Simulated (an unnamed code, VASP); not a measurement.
One calculation of Li2C, two programs

The input INCAR:

```
SYSTEM = Li2C
ALGO = Normal
EDIFF = 1E-7
EDIFFG = -0.01
ENCUT = 600
GGA = PE
IBRION = 2
ISIF = 3
ISMEAR = 0
LASPH = .TRUE.
LCHARG = .FALSE.
LREAL = .FALSE.
LWAVE = .FALSE.
NELM = 60
NSW = 100
PREC = Accurate
SIGMA = 0.1
```

Contents of KPOINTS:

```
k-points
0
G
  24 24 24
  0 0 0
```

File POSCAR:

```
Li2C
1.0
   -1.3434613542      1.3434613542      3.6923736029
    1.3434613542     -1.3434613542      3.6923736029
    1.3434613542      1.3434613542     -3.6923736029
Li C
2 1
Direct
    0.6472485131      0.6472485131      0.0000000000
    0.3527514869      0.3527514869      0.0000000000
    0.0000000000      0.0000000000      0.0000000000
```

Input for the unnamed code:

```yaml
crystal:
  lattice:
    - [-1.3434613542, 1.3434613542, 3.6923736029]
    - [1.3434613542, -1.3434613542, 3.6923736029]
    - [1.3434613542, 1.3434613542, -3.6923736029]
  atoms:
    - { symbol: Li, position: [0.6472485131, 0.6472485131, 0.0] }
    - { symbol: Li, position: [0.3527514869, 0.3527514869, 0.0] }
    - { symbol: C, position: [0.0, 0.0, 0.0] }
basis:
  ecutwfc: 420
kpoints:
  mp_grid: { grid: [24, 24, 24] }
hamiltonian:
  xc: pbe
scf:
  occupations: { method: gaussian, width: 0.1 }
output:
  forces: true
  stress: true
  eigenvalues: true
relax:
  adjacent_minimum: "off"
  f_tol: 0.01
  max_steps: 80
  cell: { stress_tol: 0.05 }
```

Alike in both runs: task relaxation of cell and atoms; functional PBE; k mesh 24 × 24 × 24; occupations gaussian, width 0.1 eV; no spin polarisation.

|  | VASP | unnamed code |
| --- | --- | --- |
| version | VASP 6.6.1 | unnamed code |
| potentials or method | VASP PAW PBE potentials, release 64 (Li_sv, C) | scalar-relativistic, plane waves, PAW |
| plane-wave cutoff (eV) | 600 | 420 |
| valence electrons in the cell | 10 | 10 |

The unnamed code gave:

| Property | Result |
| --- | --- |
| gap on the k mesh at the Fermi level, each at its own relaxed structure (eV) | none |
| relaxed volume (Å³/atom) | 8.95 |
| relaxed length of the cell vector where the two differ most in proportion (Å) | 4.167 |

Question: What did VASP give for the same quantities?

Answer: gap on the k mesh at the Fermi level, each at its own relaxed structure (eV): none; relaxed volume (Å³/atom): 8.89; relaxed length of the cell vector where the two differ most in proportion (Å): 4.148.

A gap of «none» marks a metal or a gap that the smearing closes.

Noted on VASP's run: the cutoff is under 1.25 times that of the potentials, so the pressure is a little rough.

Cost of the runs:

- unnamed code: 129 s of wall time on 1 thread of an Arm Neoverse V1, started by `dft run input.yaml --threads 1 --pin off --max-ram 2560MiB --backend cpu --events-out ev --progress --plain --runs-dir out`.

Each run was timed once on a host shared with other jobs, which can slow it. The unnamed code's time covers its whole relaxation, of 8 steps. The unnamed code was a development build.
